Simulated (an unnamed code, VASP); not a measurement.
**One calculation of Re, two programs**

```xyz
1
Lattice="2.7455 0.0000 0.0000 -1.3728 2.3777 0.0000 0.0000 0.0000 2.4381" Properties=species:S:1:pos:R:3 pbc="T T T"
Re    0.0000    0.0000    0.0000
```

Alike in both runs: functional PBEsol; k mesh 9 × 9 × 8; occupations gaussian, width 0.1 eV; no spin polarisation.

The unnamed code relaxed the structure, and its values are those at the end. VASP's run is a single point on that final structure, the one shown.

|  | VASP | unnamed code |
| --- | --- | --- |
| version | VASP 6.6.1 | unnamed code |
| potentials or method | VASP PAW PBE potentials, release 64 (Re) | scalar-relativistic, plane waves, PAW |
| plane-wave cutoff (eV) | 520 | 420 |
| valence electrons in the cell | 7 | 15 |

The unnamed code gave:

| Property | Result |
| --- | --- |
| gap on the k mesh at the Fermi level (eV) | none |
| pressure (GPa) | 0.0 |

Problem. What did VASP give for the same quantities?

Solution. gap on the k mesh at the Fermi level (eV): none; pressure (GPa): -0.7.

VASP's potentials were made for PBE, not for PBEsol. A gap of «none» marks a metal or a gap that the smearing closes. With one functional, cell and mesh, what is left measures potentials, basis and numerics. VASP's potentials hold 7 valence electrons a cell and the unnamed code's 15, so a difference there can come from the potentials and not from the codes.

Spin-orbit coupling is off throughout.
